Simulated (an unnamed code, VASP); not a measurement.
## WSe2 in VASP and in the unnamed code

```
W Se
1.0
     3.25457    0.00000    0.00000
    -1.62728    2.81854    0.00000
     0.00000    0.00000   14.74294
W Se
2 4
Direct
  0.66667 0.33333 0.75000
  0.33333 0.66667 0.25000
  0.33333 0.66667 0.86551
  0.66667 0.33333 0.36551
  0.33333 0.66667 0.63449
  0.66667 0.33333 0.13449
```

Change from the starting cell: equal strain along all axes, cell held, atoms relaxed: -2.0 %.

Alike in both runs: functional PBE; k mesh 12 × 12 × 2; occupations gaussian, width 0.02 eV; no spin polarisation.

The unnamed code relaxed the structure, and its values are those at the end. VASP's run is a single point on that final structure, the one shown.

```csv
,VASP,unnamed code
version,VASP 6.6.1,unnamed code
potentials or method,"VASP PAW PBE potentials, release 64 (W_sv, Se)","scalar-relativistic, plane waves, PAW"
plane-wave cutoff (eV),520,420
valence electrons in the cell,52,92
```

The unnamed code gave:

```
gap on the k mesh at the Fermi level (eV) : 1.29
least direct gap on the mesh (eV)         : 1.78
pressure (GPa)                            : 2.9
rms of the force components (eV/Å)        : 0.000
```

**Question.** Which values does VASP return?

**Answer.** gap on the k mesh at the Fermi level (eV): 1.29; least direct gap on the mesh (eV): 1.78; pressure (GPa): 3.1; rms of the force components (eV/Å): 0.022.

With one functional, cell and mesh, what is left measures potentials, basis and numerics. VASP's potentials hold 52 valence electrons a cell and the unnamed code's 92, so a difference there can come from the potentials and not from the codes. The unnamed code's warnings: stress scf threshold loose.

Spin-orbit coupling is off throughout.

Run times:

|  | VASP | unnamed code |
| --- | --- | --- |
| wall time | not given | 25 s |
| run on | 1 core | 1 thread |
| processor | Intel Xeon 6975P-C (Granite Rapids) | Intel Xeon 6975P-C (Granite Rapids) |
| launch command | `mpirun -np 1 vasp_std > vasp.out` | `dft run input.yaml --threads 1 --pin off --max-ram 2560MiB --backend cpu --events-out ev --progress --plain --runs-dir out` |

Each run was timed once on a host shared with other jobs, which can slow it. The unnamed code's time covers its whole relaxation, of 4 steps. The unnamed code was a development build.
